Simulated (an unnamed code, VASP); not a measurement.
**Two plane-wave programs on Al3GaAs4**

```
Al Ga As
1.0
     4.05548    0.00000    0.00000
     0.00000    4.05548    0.00000
     0.00000    0.00000   11.45583
Al Ga As
3 1 4
Cartesian
  0.0000 0.0000 8.5892
  0.0000 0.0000 2.8667
  2.0277 2.0277 5.7279
  2.0277 2.0277 0.0000
  2.0277 0.0000 10.0139
  0.0000 2.0277 1.4419
  2.0277 0.0000 4.2971
  0.0000 2.0277 7.1587
```

Alike in both runs: task relaxation of cell and atoms; functional PBE; k mesh 8 × 8 × 4; no spin polarisation.

|  | VASP | unnamed code |
| --- | --- | --- |
| version | VASP 6.6.1 | unnamed code |
| potentials or method | VASP PAW PBE potentials, release 64 (Al, Ga_d, As) | scalar-relativistic, plane waves, PAW |
| plane-wave cutoff (eV) | 600 | 420 |
| occupations | gaussian, width 0.01 eV | fixed |
| valence electrons in the cell | 42 | 82 |

|  | VASP | unnamed code | unnamed code less VASP |
| --- | --- | --- | --- |
| gap on the k mesh at the Fermi level, each at its own relaxed structure (eV) | 1.26 | 1.27 | +0.013 |
| relaxed volume (Å³/atom) | 23.61 | 23.55 | -0.056 |
| relaxed length of the cell vector where the two differ most in proportion (Å) | 4.058 | 4.055 | -0.0032 |

VASP's potentials hold 42 valence electrons a cell and the unnamed code's 82, so a difference there can come from the potentials and not from the codes.

Cost of the runs:

- unnamed code: 42 s of wall time on 4 threads of an Arm Neoverse V1, started by `dft run input.yaml --threads 4 --pin off --max-ram 8192MiB --backend cpu --events-out ev --progress --plain --runs-dir out`.

Each time is that of a single run on a shared host, so it is rough. The unnamed code's time covers its whole relaxation, of 3 steps. The unnamed code was a development build.
